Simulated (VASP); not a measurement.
# PbSe (I4/mmm) in VASP: notebook

The runs below take PbSe through single point, with PBE+D3(BJ).

Program: VASP 6.6.1. These are calculated values, not measurements. Logs are shortened: lines on timing, memory, paths and dates and some standing lists are left out, and cuts for length are marked.

### Step 1. The cell of the first run

The structure is tetragonal, space group I4/mmm (No. 139). Conventional cell: a = 4.576 Å, b = 4.576 Å, c = 6.134 Å, α = 90.00°, β = 90.00°, γ = 90.00°. Within 4.0 Å of Pb (site symmetry 4/mmm) lie 6 Se at 3.07 to 3.24 Å. Se (site symmetry 4/mmm) has 6 Pb at 3.07 to 3.24 Å within 4.0 Å.

### Step 2. Single point, PBE+D3(BJ)

File INCAR:

```
SYSTEM = PbSe
PREC = Accurate
ENCUT = 520
EDIFF = 1E-6
ISMEAR = 0
SIGMA = 0.03
LREAL = .False.
LASPH = .True.
NELM = 80
ALGO = Normal
ISIF = 2
LWAVE = .False.
LCHARG = .False.
GGA = PE
IVDW = 12
NBANDS = 17
```

File KPOINTS:

```
Automatic mesh
0
Gamma
  10 10 10
  0 0 0
```

File POSCAR:

```
PbSe
1.0
    0.0000000000      3.2357771410      3.0670873374
    3.2357771410      0.0000000000      3.0670873374
    3.2357771410      3.2357771410      0.0000000000
Pb Se
1 1
Direct
    0.0000000000      0.0000000000      0.0000000000
    0.5000000000      0.5000000000      0.5000000000
```

Potentials or basis: VASP PAW PBE potentials, release 64 (Pb_d, Se).

Command:

```
> cat potpaw_PBE.64/Pb_d/POTCAR potpaw_PBE.64/Se/POTCAR > POTCAR
> mpirun -np 1 vasp_std > vasp.out
```

OUTCAR:

```text
SYSTEM = PbSe
   PREC = Accurate
   ENCUT = 520
   EDIFF = 1E-6
   ISMEAR = 0
   LREAL = .False.
   LASPH = .True.
   NELM = 80
   ISIF = 2
   GGA = PE
   IVDW = 12
 IVDW          = 12

 ion  position               nearest neighbor table
   1  0.000  0.000  0.000-   2 3.07   2 3.07   2 3.24   2 3.24   2 3.24   2 3.24
   2  0.500  0.500  0.500-   1 3.07   1 3.07   1 3.24   1 3.24   1 3.24   1 3.24

  LATTYP: Found a body centered tetragonal cell.
 ALAT       =     4.5760799176
 C/A-ratio  =     1.3404867890

  Lattice vectors:

 A1 = (   0.0000000000,  -3.2357771410,  -3.0670873374)
 A2 = (   0.0000000000,   3.2357771410,  -3.0670873374)
 A3 = (   3.2357771410,   0.0000000000,   3.0670873374)

Analysis of symmetry for initial positions (statically):
=====================================================================
 Subroutine PRICEL returns:
 Original cell was already a primitive cell.

 Routine SETGRP: Setting up the symmetry group for a
 body centered tetragonal supercell.

 Subroutine GETGRP returns: Found 16 space group operations
 (whereof 16 operations were pure point group operations)
 out of a pool of 16 trial point group operations.

The static configuration has the point symmetry D_4h.

Analysis of symmetry for dynamics (positions and initial velocities):
=====================================================================
 Subroutine PRICEL returns:
 Original cell was already a primitive cell.

 Routine SETGRP: Setting up the symmetry group for a
 body centered tetragonal supercell.

 Subroutine GETGRP returns: Found 16 space group operations
 (whereof 16 operations were pure point group operations)
 out of a pool of 16 trial point group operations.

The dynamic configuration has the point symmetry D_4h.

 Subroutine INISYM returns: Found 16 space group operations
 (whereof 16 operations are pure point group operations),
 and found     1 'primitive' translations

----------------------------------------------------------------------------------------

                                     Primitive cell

  volume of cell :      64.2264

  direct lattice vectors                    reciprocal lattice vectors
     0.000000000  3.235777141  3.067087337    -0.154522385  0.154522385  0.163021116
     3.235777141  0.000000000  3.067087337     0.154522385 -0.154522385  0.163021116
     3.235777141  3.235777141  0.000000000     0.154522385  0.154522385 -0.163021116

  length of vectors
     4.458394155  4.458394155  4.576079918     0.272635689  0.272635689  0.272635689

  position of ions in fractional coordinates (direct lattice)
     0.000000000  0.000000000  0.000000000
     0.500000000  0.500000000  0.500000000

  ion indices of the primitive-cell ions
   primitive index   ion index
                 1           1
                 2           2

----------------------------------------------------------------------------------------

 KPOINTS: Automatic mesh

Automatic generation of k-mesh.
 Grid dimensions read from file:
 generate k-points for:   10   10   10

 Generating k-lattice:

  Cartesian coordinates                     Fractional coordinates (reciprocal lattice)
    -0.015452238  0.015452238  0.016302112     0.100000000  0.000000000  0.000000000
     0.015452238 -0.015452238  0.016302112     0.000000000  0.100000000  0.000000000
     0.015452238  0.015452238 -0.016302112     0.000000000  0.000000000  0.100000000

  Length of vectors
     0.027263569  0.027263569  0.027263569

  Shift w.r.t. Gamma in fractional coordinates (k-lattice)
     0.000000000  0.000000000  0.000000000

 Subroutine IBZKPT returns following result:
 ===========================================

 Found    102 irreducible k-points:

 Following reciprocal coordinates:
            Coordinates               Weight
  0.000000  0.000000  0.000000      1.000000
  0.100000  0.000000  0.000000      8.000000
  0.200000  0.000000  0.000000      8.000000
  0.300000  0.000000  0.000000      8.000000
  0.400000  0.000000  0.000000      8.000000
  0.500000  0.000000  0.000000      4.000000
[... 16 lines left out ...]
  0.300000  0.300000  0.000000      2.000000
  0.400000  0.300000  0.000000      8.000000
 [... further k-points ...]
   k-points           NKPTS =    102   k-points in BZ     NKDIM =    102   number of bands    NBANDS=     17
   number of dos      NEDOS =    301   number of ions     NIONS =      2
   total plane-waves  NPLWV =  46656
   dimension x,y,z NGX =    36 NGY =   36 NGZ =   36
   dimension x,y,z NGXF=    72 NGYF=   72 NGZF=   72
   ions per type =               1   1
   NGX,Y,Z   is equivalent  to a cutoff of  13.42, 13.42, 13.08 a.u.
   NGXF,Y,Z  is equivalent  to a cutoff of  26.85, 26.85, 26.16 a.u.
 SYSTEM =  PbSe
   PREC   = accura    normal or accurate (medium, high low for compatibility)
   ISTART =      0    job   : 0-new  1-cont  2-samecut
   ICHARG =      2    charge: 1-file 2-atom 10-const
   ISPIN  =      1    spin polarized calculation?
   LNONCOLLINEAR =      F non collinear calculations
   LSORBIT =      F    spin-orbit coupling
   LASPH  =      T    aspherical Exc in radial PAW
   ENCUT  =  520.0 eV  38.22 Ry    6.18 a.u.   8.29  8.29  8.51*2*pi/ulx,y,z
   NELM   =     80;   NELMIN=  2; NELMDL= -5     # of ELM steps
   EDIFF  = 0.1E-05   stopping-criterion for ELM
   LREAL  =      F    real-space projection
   EDIFFG = 0.1E-04   stopping-criterion for IOM
   NSW    =      0    number of steps for IOM
   IBRION =     -1    ionic relax: 0-MD 1-quasi-New 2-CG
   NFREE  =      0    steps in history (QN), initial steepest desc. (CG)
   ISIF   =      2    stress and relaxation
   ISYM   =      2    0-nonsym 1-usesym 2-fastsym
   POTIM  = 0.5000    time-step for ionic-motion
   TEBEG  =    0.0;   TEEND  =   0.0 temperature during run
   PSTRESS=    0.0 pullay stress
   NELECT =      20.0000    total number of electrons
   NUPDOWN=      -1.0000    fix difference up-down
   EMIN   =  10.00;   EMAX   =-10.00  energy-range for DOS
   EFERMI =   0.00;   METHOD = LEGACY
   ISMEAR =     0;   SIGMA  =   0.03  broadening in eV -4-tet -1-fermi 0-gaus
   EFERMI_NEDOS =   21; number of points for ismear=-14 and -15
   IALGO  =     38    algorithm
   IMIX   =      4    mixing-type and parameters
     AMIX     =   0.40;   BMIX     =  1.00
     AMIX_MAG =   1.60;   BMIX_MAG =  1.00
  volume/ion in A,a.u.               =      32.11       216.71
  Fermi-wavevector in a.u.,A,eV,Ry     =   1.109636  2.096907 16.752733  1.231291
  Thomas-Fermi vector in A             =   2.246178
   LORBIT       =      0    0 simple, 1 ext, 2 COOP (PROOUT), +10 PAW based schemes
   GGA     = PE    functional components
   LHFCALC =     F    Hartree Fock is set to
   AEXX    =    0.0000 exact exchange contribution
   IVDW    =    12    specifies the selected vdW correction
   LEPSILON=     F    determine dielectric tensor
   LRPA    =     F    only Hartree local field effects (RPA)
 non-spin polarized calculation
 Gauss-broadening in eV      SIGMA  =   0.03
  energy-cutoff  :      520.00
  volume of cell :       64.23
 maximum number of plane-waves:      1763
 NGX is ok and might be reduce to    36

 number of electron      19.9999997 magnetization

 Free energy of the ion-electron system (eV)
  ---------------------------------------------------
  ext. energy  EPLUGINS =         0.00000000
  ---------------------------------------------------
  free energy    TOTEN  =        -8.13179503 eV

  energy without entropy =       -8.13179503  energy(sigma->0) =       -8.13179503

 E-fermi :   3.8901     XC(G=0):  -9.0125

 val. band max:        3.7435035352   @ k =   0.5000   0.0000   0.0000
 cond. band min:       4.2854865839   @ k =   0.5000   0.0000   0.0000
 fundamental gap:      0.5419830488
 Fermi energy:         3.8900944031

 k-point     1 :       0.0000    0.0000    0.0000
  band No.  band energies     occupation
      1     -12.9615      2.00000
      2     -12.9566      2.00000
      3     -12.9391      2.00000
      4     -12.9391      2.00000
      5     -12.9242      2.00000
      6      -8.9703      2.00000
[... 9 lines left out ...]
     16      10.7091      0.00000
     17      11.2504      0.00000

 k-point     2 :       0.1000    0.0000    0.0000
  band No.  band energies     occupation
      1     -12.9609      2.00000
      2     -12.9570      2.00000
      3     -12.9382      2.00000
      4     -12.9375      2.00000
      5     -12.9251      2.00000
      6      -8.9089      2.00000
[... 9 lines left out ...]
     16      10.8004      0.00000
     17      11.9352      0.00000

 k-point     3 :       0.2000    0.0000    0.0000
  band No.  band energies     occupation
      1     -12.9596      2.00000
      2     -12.9589      2.00000
      3     -12.9364      2.00000
      4     -12.9326      2.00000
      5     -12.9266      2.00000
      6      -8.7358      2.00000
[... 9 lines left out ...]
     16      11.2785      0.00000
     17      13.3067      0.00000

 k-point     4 :       0.3000    0.0000    0.0000
  band No.  band energies     occupation
      1     -12.9618      2.00000
      2     -12.9586      2.00000
      3     -12.9365      2.00000
      4     -12.9257      2.00000
      5     -12.9257      2.00000
      6      -8.4902      2.00000
[... 9 lines left out ...]
     16      12.0710      0.00000
     17      14.6248      0.00000
[... 343 lines left out ...]
      1     -12.9611      2.00000
      2     -12.9573      2.00000
      3     -12.9359      2.00000
      4     -12.9332      2.00000
      5     -12.9279      2.00000
      6      -8.4267      2.00000
[... 9 lines left out ...]
     16      13.4440      0.00000
     17      14.1156      0.00000

 k-point    23 :       0.3000    0.3000    0.0000
  band No.  band energies     occupation
      1     -12.9698      2.00000
      2     -12.9617      2.00000
      3     -12.9467      2.00000
      4     -12.9191      2.00000
      5     -12.9191      2.00000
      6      -8.2589      2.00000
[... 9 lines left out ...]
     16      13.4172      0.00000
     17      14.4234      0.00000

 k-point    24 :       0.4000    0.3000    0.0000
  band No.  band energies     occupation
      1     -12.9739      2.00000
      2     -12.9700      2.00000
      3     -12.9463      2.00000
      4     -12.9156      2.00000
      5     -12.9145      2.00000
      6      -8.0695      2.00000
[... 9 lines left out ...]
     16      14.1127      0.00000
     17      15.2535      0.00000

 [... further k-points ...]

------------------------ aborting loop because EDIFF is reached ----------------------------------------

 Edisp (eV)   -0.67385

 E8    (eV) :    -0.3153

  FORCE on cell =-STRESS in cart. coord.  units (eV):
  Direction    XX          YY          ZZ          XY          YZ          ZX
  --------------------------------------------------------------------------------------
  -------------------------------------------------------------------------------------
  Total      -1.35480    -1.35480     0.39255     0.00000     0.00000    -0.00000
  in kB     -33.79653   -33.79653     9.79249     0.00000     0.00000    -0.00000
  external pressure =      -19.27 kB  Pullay stress =        0.00 kB

 VOLUME and BASIS-vectors are now :
 -----------------------------------------------------------------------------
  energy-cutoff  :      520.00
  volume of cell :       64.23
      direct lattice vectors                 reciprocal lattice vectors
     0.000000000  3.235777141  3.067087337    -0.154522385  0.154522385  0.163021116
     3.235777141  0.000000000  3.067087337     0.154522385 -0.154522385  0.163021116
     3.235777141  3.235777141  0.000000000     0.154522385  0.154522385 -0.163021116

 POSITION                                       TOTAL-FORCE (eV/Angst)
 -----------------------------------------------------------------------------------
      0.00000      0.00000      0.00000         0.000000      0.000000     -0.000000
      3.23578      3.23578      3.06709        -0.000000     -0.000000      0.000000
 -----------------------------------------------------------------------------------
    total drift:                                0.000000      0.000000      0.000000

  FREE ENERGIE OF THE ION-ELECTRON SYSTEM (eV)
  ---------------------------------------------------
  free  energy   TOTEN  =        -8.8056448332 eV

  energy  without entropy=       -8.8056448332  energy(sigma->0) =       -8.80564483
```

Run time: 36 s. Hardware: 1 thread of Intel Xeon 6975P-C (Granite Rapids), shared host; peak memory 0.29 GiB.

What came out:

```yaml
Free_energy: -8.8056 eV
Pressure: -1.9 GPa
Band_gap_on_the_k_mesh: 0.54 eV
Dispersion_energy_per_atom: -0.337 eV
```

Caveat: spin-orbit coupling is left out, which moves the levels of the heavy elements. A k mesh can miss the band edges.

### Step 3. Single point, PBE+D3(BJ)

This run uses another cell than the first one, of 33.81 Å³/atom.

File INCAR:

```
SYSTEM = PbSe
PREC     = Accurate       ! precision mode
ENCUT    = 520            ! plane-wave cutoff, eV
EDIFF    = 1E-6           ! SCF threshold, eV
ISMEAR   = 0              ! smearing method
SIGMA    = 0.03           ! smearing width, eV
LREAL    = .FALSE.        ! projectors in reciprocal space
LASPH    = .TRUE.         ! aspherical terms in the spheres
NELM     = 60             ! most SCF steps
ALGO     = Normal         ! electronic algorithm
ISIF     = 2              ! what is computed and relaxed
LWAVE    = .FALSE.        ! write WAVECAR
LCHARG   = .FALSE.        ! write CHGCAR
GGA      = PE             ! functional
IVDW     = 12             ! dispersion correction
NBANDS   = 17             ! bands
```

File KPOINTS:

```
regular mesh
0
G
  10 10 10
  0 0 0
```

File POSCAR:

```
PbSe
1.0
    0.0000000000      3.3201220427      3.0670873374
    3.3201220427      0.0000000000      3.0670873374
    3.3201220427      3.3201220427      0.0000000000
Pb Se
1 1
Direct
    0.0000000000      0.0000000000      0.0000000000
    0.5000000000      0.5000000000      0.5000000000
```

Potentials or basis: VASP PAW PBE potentials, release 64 (Pb_d, Se).

Command:

```
> cat potpaw_PBE.64/Pb_d/POTCAR potpaw_PBE.64/Se/POTCAR > POTCAR
> mpirun -np 1 vasp_std > vasp.out
```

Run time: 43 s. Hardware: 1 thread of Intel Xeon 6975P-C (Granite Rapids), shared host; peak memory 0.29 GiB.

Results (log left out):

```yaml
Free_energy: -8.7036 eV
Pressure: -4.9 GPa
Band_gap_on_the_k_mesh: 0.58 eV
Dispersion_energy_per_atom: -0.335 eV
```

Stress tensor (GPa, compression positive):
```
-6.62  0.00  0.00
 0.00 -6.62  0.00
 0.00  0.00 -1.31
```

Levels at points of the mesh, in eV from the valence-band top:
| k point | band 6 | band 7 | band 8 | band 9 | band 10 | band 11 | band 12 | band 13 | band 14 | band 15 |
| --- | --- | --- | --- | --- | --- | --- | --- | --- | --- | --- |
| (0.00, 0.00, 0.00) | -12.43 | -6.56 | -1.71 | -1.04 | -1.04 | 3.79 | 3.79 | 5.40 | 6.66 | 6.66 |
| (0.50, 0.00, 0.00) | -11.71 | -8.12 | -0.99 | -0.93 | 0.00 | 0.58 | 1.75 | 2.15 | 8.25 | 9.59 |
| (0.50, 0.50, 0.00) | -11.38 | -7.33 | -3.90 | -2.43 | -2.43 | 4.11 | 4.73 | 4.73 | 5.97 | 10.27 |
| (0.50, 0.00, 0.50) | -11.60 | -7.12 | -3.73 | -2.69 | -1.93 | 4.31 | 4.39 | 5.02 | 5.92 | 9.81 |

Caveat: the stress differs along the axes, from -7 to -1 GPa; spin-orbit coupling is left out, which moves the levels of the heavy elements. A k mesh can miss the band edges.
